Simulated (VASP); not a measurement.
# TiAl (Pm-3m) in VASP: single point with r2SCAN

Aim: the single point of TiAl with r2SCAN.

Everything below comes from runs of VASP 6.6.1. Logs are shortened: lines on timing, memory, paths and dates and some standing lists are left out, and cuts for length are marked.

## (1) The cell of the first run

Symmetry: Pm-3m, No. 221, cubic system. Conventional cell: a = 3.171 Å, b = 3.171 Å, c = 3.171 Å, α = 90.00°, β = 90.00°, γ = 90.00°. Ti (site symmetry m-3m) has 8 Al at 2.75 Å and 6 Ti at 3.17 Å within 3.6 Å. Al (site symmetry m-3m) has 8 Ti at 2.75 Å and 6 Al at 3.17 Å within 3.6 Å.

## (2) Single point, r2SCAN

POSCAR reads:

```
TiAl
1.0
    0.0000000000     -3.1713456453      0.0000000000
    0.0000000000      0.0000000000     -3.1713456453
    9.5140369359      0.0000000000      0.0000000000
Ti Al
3 3
Direct
    1.0000000000      0.0000000000      0.0000000000
    1.0000000000      0.0000000000      0.3333333333
    1.0000000000      0.0000000000      0.6666666667
    0.5000000000      0.5000000000      0.1666666667
    0.5000000000      0.5000000000      0.5000000000
    0.5000000000      0.5000000000      0.8333333333
```

INCAR.step1 reads:

```
SYSTEM = TiAl
PREC = Accurate
ENCUT = 520
ISMEAR = 0
SIGMA = 0.15
LREAL = .FALSE.
LASPH = .TRUE.
NELM = 60
NBANDS = 32
GGA = PE
ALGO = Normal
EDIFF = 1E-4
LWAVE = .TRUE.
LCHARG = .FALSE.
```

INCAR.step2 reads:

```
SYSTEM = TiAl
PREC = Accurate
ENCUT = 520
EDIFF = 1E-6
ISMEAR = 0
SIGMA = 0.15
LREAL = .FALSE.
LASPH = .TRUE.
NELM = 60
ALGO = Normal
ISIF = 2
LWAVE = .FALSE.
LCHARG = .TRUE.
METAGGA = R2SCAN
LMIXTAU = .TRUE.
LELF = .TRUE.
LVHAR = .TRUE.
NBANDS = 32
ISTART = 1
```

KPOINTS reads:

```
Automatic mesh
0
G
  19 19 7
  0 0 0
```

Potentials or basis: VASP PAW PBE potentials, release 64 (Ti_sv, Al).

Started as:

```
$ cat potpaw_PBE.64/Ti_sv/POTCAR potpaw_PBE.64/Al/POTCAR > POTCAR
$ cp INCAR.step1 INCAR
$ mpirun -np 1 vasp_std > vasp.out
$ cp INCAR.step2 INCAR
$ mpirun -np 1 vasp_std > vasp.out
```

OUTCAR:

```text
SYSTEM = TiAl
   PREC = Accurate
   ENCUT = 520
   EDIFF = 1E-6
   ISMEAR = 0
   LREAL = .FALSE.
   LASPH = .TRUE.
   NELM = 60
   ISIF = 2
   METAGGA = R2SCAN
   ISTART = 1

 ion  position               nearest neighbor table
   1  0.000  0.000  0.000-   4 2.75   6 2.75   4 2.75   6 2.75   4 2.75   6 2.75   4 2.75   6 2.75

   2  0.000  0.000  0.333-   4 2.75   4 2.75   4 2.75   4 2.75   5 2.75   5 2.75   5 2.75   5 2.75

   3  0.000  0.000  0.667-   6 2.75   6 2.75   6 2.75   6 2.75   5 2.75   5 2.75   5 2.75   5 2.75

   4  0.500  0.500  0.167-   2 2.75   2 2.75   2 2.75   2 2.75   1 2.75   1 2.75   1 2.75   1 2.75
                             5 3.17   6 3.17
   5  0.500  0.500  0.500-   2 2.75   3 2.75   2 2.75   3 2.75   2 2.75   3 2.75   2 2.75   3 2.75
                             4 3.17   6 3.17
   6  0.500  0.500  0.833-   3 2.75   3 2.75   3 2.75   3 2.75   1 2.75   1 2.75   1 2.75   1 2.75
                             5 3.17   4 3.17

  LATTYP: Found a simple tetragonal cell.
 ALAT       =     3.1713456453
 C/A-ratio  =     3.0000000000

  Lattice vectors:

 A1 = (   0.0000000000,  -3.1713456453,   0.0000000000)
 A2 = (   0.0000000000,   0.0000000000,  -3.1713456453)
 A3 = (   9.5140369359,   0.0000000000,   0.0000000000)

Analysis of symmetry for initial positions (statically):
=====================================================================
 Subroutine PRICEL returns following result:

  LATTYP: Found a simple cubic cell.
 ALAT       =     3.1713456453

  Lattice vectors:

 A1 = (   0.0000000000,  -3.1713456453,   0.0000000000)
 A2 = (   0.0000000000,   0.0000000000,  -3.1713456453)
 A3 = (   3.1713456450,   0.0000000000,   0.0000000000)

   3 primitive cells build up your supercell.

 Routine SETGRP: Setting up the symmetry group for a
 simple tetragonal supercell.

 Subroutine GETGRP returns: Found 16 space group operations
 (whereof 16 operations were pure point group operations)
 out of a pool of 16 trial point group operations.

The static configuration has the point symmetry D_4h.

Analysis of symmetry for dynamics (positions and initial velocities):
=====================================================================
 Subroutine PRICEL returns following result:

  LATTYP: Found a simple cubic cell.
 ALAT       =     3.1713456453

  Lattice vectors:

 A1 = (   0.0000000000,  -3.1713456453,   0.0000000000)
 A2 = (   0.0000000000,   0.0000000000,  -3.1713456453)
 A3 = (   3.1713456450,   0.0000000000,   0.0000000000)

   3 primitive cells build up your supercell.

 Routine SETGRP: Setting up the symmetry group for a
 simple tetragonal supercell.

 Subroutine GETGRP returns: Found 16 space group operations
 (whereof 16 operations were pure point group operations)
 out of a pool of 16 trial point group operations.

The dynamic configuration has the point symmetry D_4h.

 Subroutine INISYM returns: Found 16 space group operations
 (whereof 16 operations are pure point group operations),
 and found     3 'primitive' translations

----------------------------------------------------------------------------------------

                                     Primitive cell

  volume of cell :      31.8956

  direct lattice vectors                    reciprocal lattice vectors
     0.000000000 -3.171345645  0.000000000     0.000000000 -0.315323560  0.000000000
     0.000000000  0.000000000 -3.171345645     0.000000000  0.000000000 -0.315323560
     3.171345645  0.000000000  0.000000000     0.315323560  0.000000000  0.000000000

  length of vectors
     3.171345645  3.171345645  3.171345645     0.315323560  0.315323560  0.315323560

  position of ions in fractional coordinates (direct lattice)
     0.000000000  0.000000000  0.000000000
     0.500000000  0.500000000  0.500000000

  ion indices of the primitive-cell ions
   primitive index   ion index
                 1           1
                 2           4

----------------------------------------------------------------------------------------

 KPOINTS: Automatic mesh

Automatic generation of k-mesh.
 Grid dimensions read from file:
 generate k-points for:   19   19    7

 Generating k-lattice:

  Cartesian coordinates                     Fractional coordinates (reciprocal lattice)
     0.000000000 -0.016595977  0.000000000     0.052631579  0.000000000  0.000000000
     0.000000000  0.000000000 -0.016595977     0.000000000  0.052631579  0.000000000
     0.015015408  0.000000000  0.000000000     0.000000000  0.000000000  0.142857143

  Length of vectors
     0.016595977  0.016595977  0.015015408

  Shift w.r.t. Gamma in fractional coordinates (k-lattice)
     0.000000000  0.000000000  0.000000000

 Subroutine IBZKPT returns following result:
 ===========================================

 Found    220 irreducible k-points:

 Following reciprocal coordinates:
            Coordinates               Weight
  0.000000  0.000000  0.000000      1.000000
  0.052632  0.000000  0.000000      4.000000
  0.105263  0.000000  0.000000      4.000000
  0.157895  0.000000  0.000000      4.000000
  0.210526  0.000000  0.000000      4.000000
  0.263158  0.000000  0.000000      4.000000
[... 16 lines left out ...]
  0.263158  0.105263  0.000000      8.000000
  0.315789  0.105263  0.000000      8.000000
 [... further k-points ...]
   k-points           NKPTS =    220   k-points in BZ     NKDIM =    220   number of bands    NBANDS=     32
   number of dos      NEDOS =    301   number of ions     NIONS =      6
   total plane-waves  NPLWV =  41472
   dimension x,y,z NGX =    24 NGY =   24 NGZ =   72
   dimension x,y,z NGXF=    48 NGYF=   48 NGZF=  144
   ions per type =               3   3
   NGX,Y,Z   is equivalent  to a cutoff of  12.58, 12.58, 12.58 a.u.
   NGXF,Y,Z  is equivalent  to a cutoff of  25.16, 25.16, 25.16 a.u.
 SYSTEM =  TiAl
   PREC   = accura    normal or accurate (medium, high low for compatibility)
   ISTART =      1    job   : 0-new  1-cont  2-samecut
   ICHARG =      0    charge: 1-file 2-atom 10-const
   ISPIN  =      1    spin polarized calculation?
   LNONCOLLINEAR =      F non collinear calculations
   LSORBIT =      F    spin-orbit coupling
   LASPH  =      T    aspherical Exc in radial PAW
   ENCUT  =  520.0 eV  38.22 Ry    6.18 a.u.   5.90  5.90 17.69*2*pi/ulx,y,z
   NELM   =     60;   NELMIN=  2; NELMDL=  0     # of ELM steps
   EDIFF  = 0.1E-05   stopping-criterion for ELM
   LREAL  =      F    real-space projection
   EDIFFG = 0.1E-04   stopping-criterion for IOM
   NSW    =      0    number of steps for IOM
   IBRION =     -1    ionic relax: 0-MD 1-quasi-New 2-CG
   NFREE  =      0    steps in history (QN), initial steepest desc. (CG)
   ISIF   =      2    stress and relaxation
   ISYM   =      2    0-nonsym 1-usesym 2-fastsym
   POTIM  = 0.5000    time-step for ionic-motion
   TEBEG  =    0.0;   TEEND  =   0.0 temperature during run
   PSTRESS=    0.0 pullay stress
   NELECT =      45.0000    total number of electrons
   NUPDOWN=      -1.0000    fix difference up-down
   EMIN   =  10.00;   EMAX   =-10.00  energy-range for DOS
   EFERMI =   0.00;   METHOD = LEGACY
   ISMEAR =     0;   SIGMA  =   0.15  broadening in eV -4-tet -1-fermi 0-gaus
   EFERMI_NEDOS =   21; number of points for ismear=-14 and -15
   IALGO  =     38    algorithm
   IMIX   =      4    mixing-type and parameters
     AMIX     =   0.40;   BMIX     =  1.00
     AMIX_MAG =   1.60;   BMIX_MAG =  1.00
  volume/ion in A,a.u.               =      15.95       107.62
  Fermi-wavevector in a.u.,A,eV,Ry     =   1.273098  2.405805 22.052014  1.620777
  Thomas-Fermi vector in A             =   2.405940
   LORBIT       =      0    0 simple, 1 ext, 2 COOP (PROOUT), +10 PAW based schemes
   METAGGA = R2SCAN    functional components
   LHFCALC =     F    Hartree Fock is set to
   AEXX    =    0.0000 exact exchange contribution
   IVDW    =     0    specifies the selected vdW correction
   LEPSILON=     F    determine dielectric tensor
   LRPA    =     F    only Hartree local field effects (RPA)
 non-spin polarized calculation
 Gauss-broadening in eV      SIGMA  =   0.15
  energy-cutoff  :      520.00
  volume of cell :       95.69
 maximum number of plane-waves:      2616
 NGX is ok and might be reduce to    24

 number of electron      44.9999979 magnetization

 Free energy of the ion-electron system (eV)
  ---------------------------------------------------
  ext. energy  EPLUGINS =         0.00000000
  ---------------------------------------------------
  free energy    TOTEN  =       -60.96552159 eV

  energy without entropy =      -60.89885120  energy(sigma->0) =      -60.93218639

 E-fermi :   8.9201     XC(G=0): -11.9344

 val. band max:        8.9183533805   @ k =   0.3158   0.3158   0.1429
 cond. band min:       8.9202104883   @ k =   0.2105   0.0000   0.0000
 fundamental gap:      0.0018571078
 Fermi energy:         8.9200503570

 k-point     1 :       0.0000    0.0000    0.0000
  band No.  band energies     occupation
      1     -50.3513      2.00000
      2     -50.3388      2.00000
      3     -50.3388      2.00000
      4     -25.6479      2.00000
      5     -25.6479      2.00000
      6     -25.5057      2.00000
[... 24 lines left out ...]
     31      11.7923      0.00000
     32      11.7923      0.00000

 k-point     2 :       0.0526    0.0000    0.0000
  band No.  band energies     occupation
      1     -50.3509      2.00000
      2     -50.3384      2.00000
      3     -50.3384      2.00000
      4     -25.6472      2.00000
      5     -25.6472      2.00000
      6     -25.5104      2.00000
[... 24 lines left out ...]
     31      11.8185      0.00000
     32      11.8185      0.00000

 k-point     3 :       0.1053    0.0000    0.0000
  band No.  band energies     occupation
      1     -50.3496      2.00000
      2     -50.3371      2.00000
      3     -50.3371      2.00000
      4     -25.6453      2.00000
      5     -25.6453      2.00000
      6     -25.5254      2.00000
[... 24 lines left out ...]
     31      11.8822      0.00000
     32      11.8822      0.00000

 k-point     4 :       0.1579    0.0000    0.0000
  band No.  band energies     occupation
      1     -50.3475      2.00000
      2     -50.3352      2.00000
      3     -50.3352      2.00000
      4     -25.6424      2.00000
      5     -25.6424      2.00000
      6     -25.5485      2.00000
[... 24 lines left out ...]
     31      11.9508      0.00000
     32      11.9508      0.00000

 k-point     5 :       0.2105    0.0000    0.0000
  band No.  band energies     occupation
      1     -50.3450      2.00000
      2     -50.3328      2.00000
      3     -50.3328      2.00000
      4     -25.6387      2.00000
      5     -25.6387      2.00000
      6     -25.5771      2.00000
[... 584 lines left out ...]
     31      12.1262      0.00000
     32      12.1262      0.00000

 k-point    22 :       0.2105    0.1053    0.0000
  band No.  band energies     occupation
      1     -50.3433      2.00000
      2     -50.3311      2.00000
      3     -50.3311      2.00000
      4     -25.6363      2.00000
      5     -25.6363      2.00000
      6     -25.5750      2.00000
[... 24 lines left out ...]
     31      12.2089      0.00000
     32      12.2438      0.00000

 k-point    23 :       0.2632    0.1053    0.0000
  band No.  band energies     occupation
      1     -50.3406      2.00000
      2     -50.3284      2.00000
      3     -50.3284      2.00000
      4     -25.6324      2.00000
      5     -25.6324      2.00000
      6     -25.6058      2.00000
[... 24 lines left out ...]
     31      11.9824      0.00000
     32      12.2258      0.00000

 k-point    24 :       0.3158    0.1053    0.0000
  band No.  band energies     occupation
      1     -50.3380      2.00000
      2     -50.3258      2.00000
      3     -50.3258      2.00000
      4     -25.6357      2.00000
      5     -25.6288      2.00000
      6     -25.6288      2.00000
[... 24 lines left out ...]
     31      11.8855      0.00000
     32      12.1606      0.00000

 [... further k-points ...]

------------------------ aborting loop because EDIFF is reached ----------------------------------------

  FORCE on cell =-STRESS in cart. coord.  units (eV):
  Direction    XX          YY          ZZ          XY          YZ          ZX
  --------------------------------------------------------------------------------------
  -------------------------------------------------------------------------------------
  Total        0.1567729      0.1651340      0.1651340      0.0000000      0.0000000     -0.0000000
  in kB        2.6250020      2.7649993      2.7649993      0.0000000      0.0000000     -0.0000000
  external PRESSURE =       2.7183336 kB  Pullay stress =       0.0000000 kB

 VOLUME and BASIS-vectors are now :
 -----------------------------------------------------------------------------
  energy-cutoff  :      520.00
  volume of cell :       95.69
      direct lattice vectors                 reciprocal lattice vectors
     0.000000000 -3.171345645  0.000000000     0.000000000 -0.315323560  0.000000000
     0.000000000  0.000000000 -3.171345645     0.000000000  0.000000000 -0.315323560
     9.514036936  0.000000000  0.000000000     0.105107853  0.000000000  0.000000000

 POSITION                                       TOTAL-FORCE (eV/Angst)
 -----------------------------------------------------------------------------------
      0.00000      0.00000      0.00000        -0.000000     -0.000000      0.000000
      3.17135      0.00000      0.00000        -0.000000     -0.000000      0.000000
      6.34269      0.00000      0.00000         0.000000     -0.000000      0.000000
      1.58567     -1.58567     -1.58567        -0.000000      0.000000     -0.000000
      4.75702     -1.58567     -1.58567        -0.000000      0.000000     -0.000000
      7.92836     -1.58567     -1.58567        -0.000000      0.000000     -0.000000
 -----------------------------------------------------------------------------------
    total drift:                                0.000000      0.000000     -0.000000

  FREE ENERGIE OF THE ION-ELECTRON SYSTEM (eV)
  ---------------------------------------------------
  free  energy   TOTEN  =       -60.9655215894 eV

  energy  without entropy=      -60.8988511981  energy(sigma->0) =      -60.93218639
```

Run time: 36 min. Hardware: 1 thread of Oxide Virtual Turin-like, shared host; peak memory 0.56 GiB.

What came out:

```yaml
Free_energy: -60.9655 eV
Pressure: 0.3 GPa
Band_gap_on_the_k_mesh: zero (an odd number of electrons rules out a gap without spin polarisation)
```

Caveat: the PAW data sets were made with another functional, which shifts forces and pressure a little.
